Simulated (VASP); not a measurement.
VN, 6 atoms in the cell. The cell holds a slab with vacuum, 6 atoms: a = 2.911 Å, b = 2.911 Å, c = 21.986 Å, α = 90.00°, β = 90.00°, γ = 90.00°. 

| Property | Result |
| --- | --- |
| Program | VASP 6.6.1 |
| Task | single point |
| Functional | PBE |
| Potentials or basis | VASP PAW PBE potentials, release 64 (V_sv, N) |
| Cutoff | 520 eV |
| k mesh | 12 × 12 × 1 |
| Occupations | methfessel-paxton, width 0.1 eV |
| Spin | no spin polarisation |
| Dipole correction | yes |
| Further INCAR settings | ALGO = Normal; EDIFF = 1e-06; NBANDS = 36; NELMDL = -8 |

Potentials or basis: VASP PAW PBE potentials, release 64 (V_sv, N).

Launch:

```sh
$ cat potpaw_PBE.64/V_sv/POTCAR potpaw_PBE.64/N/POTCAR > POTCAR
$ mpirun -np 1 vasp_std > vasp.out
```

Hardware: 1 thread of Intel(R) Xeon(R) Processor (Emerald Rapids), with other jobs on the host.

Estimate the wall time of this run.

Wall time 5.3 min on 1 thread of Intel(R) Xeon(R) Processor (Emerald Rapids), with other jobs on the host, peak memory 0.38 GiB. Counts: scf iterations 36, k points 28.
